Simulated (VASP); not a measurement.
Li16B (a cell with a defect), 17 atoms in the cell. The cell holds a defect, 17 atoms: a = 6.980 Å, b = 6.980 Å, c = 6.980 Å, α = 90.00°, β = 90.00°, γ = 90.00°. 

```yaml
Program: VASP 6.6.1
Task: relaxation of the atoms
Functional: PBE
Potentials_or_basis: VASP PAW PBE potentials, release 64 (Li_sv, B)
Cutoff: 520 eV
k_mesh: 4 × 4 × 4
Occupations: gaussian, width 0.05 eV
Spin: no spin polarisation
Dipole_correction: no
Further_INCAR_settings: LREAL = Auto; ALGO = Normal; EDIFF = 1e-06; IBRION = 2; EDIFFG = -0.03; NSW = 80
```

Potentials or basis: VASP PAW PBE potentials, release 64 (Li_sv, B).

Command:

```bash
$ cat potpaw_PBE.64/Li_sv/POTCAR potpaw_PBE.64/B/POTCAR > POTCAR
$ mpirun -np 4 vasp_std > vasp.out
```

Hardware: 4 MPI ranks on Intel(R) Xeon(R) Platinum 8488C (Sapphire Rapids) (shared host).

Estimate the wall time of this run.

Run time: 36 min on 4 MPI ranks on Intel(R) Xeon(R) Platinum 8488C (Sapphire Rapids) (shared host), peak memory 0.56 GiB a rank. Counts: scf iterations 210, k points 36, ion steps 20.
